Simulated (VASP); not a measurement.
# BN (zincblende type) (F-43m) in VASP: further runs, part 2 of 2

VASP 6.6.1. Earlier steps stand in the parts before.

### 3 Single point, LDA (4.13 Å³/atom)

This run uses another cell than the first one, of 4.13 Å³/atom.

POSCAR reads:

```
BN
1.0
    0.0000000000      1.6046188383      1.6046188383
    1.6046188383      0.0000000000      1.6046188383
    1.6046188383      1.6046188383      0.0000000000
B N
1 1
Direct
    0.0000000000      0.0000000000      0.0000000000
    0.2500000000      0.2500000000      0.2500000000
```

INCAR.step1 reads:

```
SYSTEM = BN
ALGO = Normal ; EDIFF = 1E-6
ENCUT = 520 ; GGA_COMPAT = .False.
ISIF = 2 ; ISMEAR = -1
LASPH = .True. ; LCHARG = .True.
LORBIT = 11 ; LREAL = .False.
LWAVE = .False. ; NBANDS = 11
NEDOS = 2001 ; NELM = 120
PREC = Accurate ; SIGMA = 0.1
```

KPOINTS.step1 reads:

```
k-points
0
Gamma
  15 15 15
  0 0 0
```

INCAR.step2 reads:

```
SYSTEM = BN
ALGO = Normal ; EDIFF = 1E-6
ENCUT = 520 ; GGA_COMPAT = .False.
ICHARG = 11 ; ISIF = 2
ISMEAR = -5 ; LASPH = .True.
LCHARG = .False. ; LORBIT = 10
LREAL = .False. ; LWAVE = .False.
NEDOS = 1001 ; NELM = 120
PREC = Accurate ; SIGMA = 0.1
```

KPOINTS.step2 reads:

```
k-points
0
Gamma
  23 23 23
  0 0 0
```

Potentials or basis: VASP PAW LDA potentials, release 64 (B, N).

Run with:

```bash
$ cat potpaw_LDA.64/B/POTCAR potpaw_LDA.64/N/POTCAR > POTCAR
$ cp INCAR.step1 INCAR
$ cp KPOINTS.step1 KPOINTS
$ mpirun -np 1 vasp_std > vasp.out
$ cp INCAR.step2 INCAR
$ cp KPOINTS.step2 KPOINTS
$ mpirun -np 1 vasp_std > vasp.out
```

It took 24 s on 1 thread of Intel Xeon 8259CL, shared host; peak memory 0.13 GiB.

It converged, with:

| Property | Result |
| --- | --- |
| Valence electrons inside the program's atomic spheres | B 2.82; N 4.38 |

Levels at points of the mesh, in eV from the valence-band top:
```csv
k point,band 1,band 2,band 3,band 4,band 5,band 6,band 7,band 8
"(0.00, 0.00, 0.00)",-24.71,0.00,0.00,0.00,10.38,10.38,10.38,16.88
```

### 4 Single point, LDA (5.39 Å³/atom)

This run uses another cell than the first one, of 5.39 Å³/atom.

POSCAR reads:

```
BN
1.0
    0.0000000000      1.7537607209      1.7537607209
    1.7537607209      0.0000000000      1.7537607209
    1.7537607209      1.7537607209      0.0000000000
B N
1 1
Direct
    0.0000000000      0.0000000000      0.0000000000
    0.2500000000      0.2500000000      0.2500000000
```

INCAR.step1 reads:

```
SYSTEM = BN
  PREC = Accurate
  ENCUT = 520
  EDIFF = 1E-6
  ISMEAR = -1
  SIGMA = 0.1
  LREAL = .False.
  LASPH = .True.
  NELM = 120
  ALGO = Normal
  ISIF = 2
  LWAVE = .False.
  LCHARG = .True.
  NBANDS = 11
  GGA_COMPAT = .False.
  NEDOS = 2001
  LORBIT = 11
```

KPOINTS.step1 reads:

```
Automatic mesh
0
Gamma
  15 15 15
  0 0 0
```

INCAR.step2 reads:

```
SYSTEM = BN
  PREC = Accurate
  ENCUT = 520
  EDIFF = 1E-6
  ISMEAR = -5
  SIGMA = 0.1
  LREAL = .False.
  LASPH = .True.
  NELM = 120
  ALGO = Normal
  ISIF = 2
  LWAVE = .False.
  LCHARG = .False.
  LORBIT = 10
  NEDOS = 1001
  ICHARG = 11
  GGA_COMPAT = .False.
```

KPOINTS.step2 reads:

```
Automatic mesh
0
Gamma
  23 23 23
  0 0 0
```

Run with:

```bash
$ cat potpaw_LDA.64/B/POTCAR potpaw_LDA.64/N/POTCAR > POTCAR
$ cp INCAR.step1 INCAR
$ cp KPOINTS.step1 KPOINTS
$ mpirun -np 1 vasp_std > vasp.out
$ cp INCAR.step2 INCAR
$ cp KPOINTS.step2 KPOINTS
$ mpirun -np 1 vasp_std > vasp.out
```

Wall time 23 s (1 thread of Intel Xeon 8259CL, shared host); peak memory 0.14 GiB.

Results (log left out):

| Item | Value |
| --- | --- |
| Valence electrons inside the program's atomic spheres | B 2.21; N 4.04 |

Levels at points of the mesh, in eV from the valence-band top:
```csv
k point,band 1,band 2,band 3,band 4,band 5,band 6,band 7,band 8
"(0.00, 0.00, 0.00)",-21.13,0.00,0.00,0.00,9.11,9.11,9.11,11.95
```

### 5 Single point, LDA (5.74 Å³/atom)

This run uses another cell than the first one, of 5.74 Å³/atom.

POSCAR reads:

```
BN
1.0
    0.0000000000      1.7903078712      1.7903078712
    1.7903078712      0.0000000000      1.7903078712
    1.7903078712      1.7903078712      0.0000000000
B N
1 1
Direct
    0.0000000000      0.0000000000      0.0000000000
    0.2500000000      0.2500000000      0.2500000000
```

INCAR.step1 reads:

```
SYSTEM = BN
PREC = Accurate ; ENCUT = 520
EDIFF = 1E-6 ; ISMEAR = -1
SIGMA = 0.1 ; LREAL = .FALSE.
LASPH = .TRUE. ; NELM = 120
ALGO = Normal ; ISIF = 2
LWAVE = .FALSE. ; LCHARG = .TRUE.
GGA = CA ; NBANDS = 11
GGA_COMPAT = .FALSE. ; NEDOS = 2001
LORBIT = 11
```

KPOINTS.step1 reads:

```
Automatic mesh
0
G
  15 15 15
  0 0 0
```

INCAR.step2 reads:

```
SYSTEM = BN
PREC = Accurate ; ENCUT = 520
EDIFF = 1E-6 ; ISMEAR = -5
SIGMA = 0.1 ; LREAL = .FALSE.
LASPH = .TRUE. ; NELM = 120
ALGO = Normal ; ISIF = 2
LWAVE = .FALSE. ; LCHARG = .FALSE.
GGA = CA ; LORBIT = 10
NEDOS = 2001 ; ICHARG = 11
GGA_COMPAT = .FALSE.
```

KPOINTS.step2 reads:

```
Automatic mesh
0
G
  23 23 23
  0 0 0
```

Potentials or basis: VASP PAW LDA potentials, release 64 (B, N).

Run with:

```bash
$ cat potpaw_LDA.64/B/POTCAR potpaw_LDA.64/N/POTCAR > POTCAR
$ cp INCAR.step1 INCAR
$ cp KPOINTS.step1 KPOINTS
$ mpirun -np 1 vasp_std > vasp.out
$ cp INCAR.step2 INCAR
$ cp KPOINTS.step2 KPOINTS
$ mpirun -np 1 vasp_std > vasp.out
```

OUTCAR:

```text
SYSTEM = BN
   PREC = Accurate
   ENCUT = 520
   EDIFF = 1E-6
   ISMEAR = -5
   LREAL = .FALSE.
   LASPH = .TRUE.
   NELM = 120
   ISIF = 2
   GGA = CA
   LORBIT = 10
   ICHARG = 11

 ion  position               nearest neighbor table
   1  0.000  0.000  0.000-   2 1.55   2 1.55   2 1.55   2 1.55
   2  0.250  0.250  0.250-   1 1.55   1 1.55   1 1.55   1 1.55

  LATTYP: Found a face centered cubic cell.
 ALAT       =     3.5806157424

  Lattice vectors:

 A1 = (   0.0000000000,   1.7903078712,   1.7903078712)
 A2 = (   1.7903078712,   0.0000000000,   1.7903078712)
 A3 = (   1.7903078712,   1.7903078712,   0.0000000000)

Analysis of symmetry for initial positions (statically):
=====================================================================
 Subroutine PRICEL returns:
 Original cell was already a primitive cell.

 Routine SETGRP: Setting up the symmetry group for a
 face centered cubic supercell.

 Subroutine GETGRP returns: Found 24 space group operations
 (whereof 24 operations were pure point group operations)
 out of a pool of 48 trial point group operations.

[... 178 lines left out ...]
      7      16.5702      0.00000
      8      18.6611      0.00000
[... 243 lines left out ...]
 k-point    24 :      -0.4783    0.0435    0.0000
  band No.  band energies     occupation
      1      -8.1989      2.00000
      2      -3.1768      2.00000
      3       5.5694      2.00000
      4       5.6961      2.00000
      5      18.2997      0.00000
      6      18.5368      0.00000
      7      18.5971      0.00000
      8      23.1398      0.00000

 [... further k-points ...]

------------------------ aborting loop because EDIFF is reached ----------------------------------------

  FORCE on cell =-STRESS in cart. coord.  units (eV):
  Direction    XX          YY          ZZ          XY          YZ          ZX
  --------------------------------------------------------------------------------------
  -------------------------------------------------------------------------------------
  Total        0.0691420      0.0691420      0.0691420     -0.0000000     -0.0000000     -0.0000000
  in kB        9.6524937      9.6524937      9.6524937     -0.0000000     -0.0000000     -0.0000000
  external PRESSURE =       9.6524937 kB  Pullay stress =       0.0000000 kB

 VOLUME and BASIS-vectors are now :
 -----------------------------------------------------------------------------
  energy-cutoff  :      520.00
  volume of cell :       11.48
      direct lattice vectors                 reciprocal lattice vectors
     0.000000000  1.790307871  1.790307871    -0.279281574  0.279281574  0.279281574
     1.790307871  0.000000000  1.790307871     0.279281574 -0.279281574  0.279281574
     1.790307871  1.790307871  0.000000000     0.279281574  0.279281574 -0.279281574

 POSITION                                       TOTAL-FORCE (eV/Angst)
 -----------------------------------------------------------------------------------
      0.00000      0.00000      0.00000         0.000000     -0.000000     -0.000000
      0.89515      0.89515      0.89515        -0.000000      0.000000      0.000000
 -----------------------------------------------------------------------------------
    total drift:                               -0.000000     -0.000000     -0.000000

  FREE ENERGIE OF THE ION-ELECTRON SYSTEM (eV)
  ---------------------------------------------------
  free  energy   TOTEN  =       -19.4138058549 eV

  energy  without entropy=      -19.4138058549  energy(sigma->0) =      -19.41380585

 total charge

# of ion       s       p       d       tot
------------------------------------------
    1        0.683   1.413   0.000   2.096
    2        1.203   2.763   0.000   3.966
--------------------------------------------------
tot          1.886   4.176   0.000   6.062
```

OUTCAR.step1:

```text
SYSTEM = BN
   PREC = Accurate
   ENCUT = 520
   EDIFF = 1E-6
   ISMEAR = -1
   LREAL = .FALSE.
   LASPH = .TRUE.
   NELM = 120
   ISIF = 2
   GGA = CA
   LORBIT = 11

 ion  position               nearest neighbor table
[... 555 lines left out ...]

  FREE ENERGIE OF THE ION-ELECTRON SYSTEM (eV)
  ---------------------------------------------------
  free  energy   TOTEN  =       -19.4138149863 eV

  energy  without entropy=      -19.4138149861  energy(sigma->0) =      -19.41381499

 total charge

# of ion       s       p       d       tot
------------------------------------------
    1        0.683   1.413   0.000   2.096
    2        1.203   2.763   0.000   3.966
--------------------------------------------------
tot          1.886   4.176   0.000   6.062
```

Wall time 29 s (1 thread of Intel Xeon 8259CL, shared host); peak memory 0.14 GiB.

What came out:

- Valence electrons inside the program's atomic spheres: B 2.10; N 3.97
